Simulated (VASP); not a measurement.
Wanted: the native input for a VASP 6.6.1 run.

```
Task                   : single point
Functional             : PBE
Dispersion             : D3(BJ)
Potentials or basis    : VASP PAW PBE potentials, release 64 (W_sv, S)
Cutoff                 : 400 eV
k mesh                 : 9 × 9 × 1
Occupations            : gaussian, width 0.05 eV
Spin                   : collinear spin
Starting moments       : [0.0, 0.0, 0.0, 2.0] μB
Dipole correction      : yes
Further INCAR settings : ALGO = Normal; EDIFF = 1e-06; NBANDS = 28; NELMDL = -8
```

The structure of WS3 lies in POSCAR:

```
WS3
1.0
    3.1595943651      0.0000000000      0.0000000000
   -1.5797971825      2.7362889858      0.0000000000
    0.0000000000      0.0000000000     18.6518813475
W S
1 3
Direct
    0.0000000000      0.0000000000      0.2989478954
    0.3333333333      0.6666666666      0.3834402125
    0.3333333333      0.6666666666      0.2144555783
    0.3333333333      1.1666666666      0.5453148136
```

One way to write it, as run:

INCAR

```
ALGO = Normal
DIPOL = 0.5 0.5 0.361
EDIFF = 1E-6
ENCUT = 400
GGA = PE
GGA_COMPAT = F
IDIPOL = 3
ISIF = 2
ISMEAR = 0
ISPIN = 2
IVDW = 12
LASPH = T
LCHARG = T
LDIPOL = T
LELF = T
LMAXMIX = 4
LORBIT = 11
LREAL = F
LVACPOTAV = T
LVHAR = T
LWAVE = F
MAGMOM = 0 0 0 2
NBANDS = 28
NELM = 200
NELMDL = -8
PREC = Accurate
SIGMA = 0.05
```

KPOINTS

```
k-points
0
Gamma
  9 9 1
```

Potentials or basis: VASP PAW PBE potentials, release 64 (W_sv, S).

Run with:

```sh
$ cat potpaw_PBE.64/W_sv/POTCAR potpaw_PBE.64/S/POTCAR > POTCAR
$ mpirun -np 1 vasp_std > vasp.out
```

It gave:

The largest force is 0.089 eV/Å. The net moment is 0.73 μB per cell, the site moments are W +0.03; S +0.02, +0.00, +0.42 μB and the valence electrons inside the program's atomic spheres are W 12.03; S 3.71, 3.72, 3.44. The dispersion energy per atom is -0.309 eV.

Caveat: a moment this small can come from the mesh or the smearing.

Run time: 4.8 min on 1 thread of Intel(R) Xeon(R) Platinum 8488C (Sapphire Rapids) (shared host), peak memory 0.37 GiB.
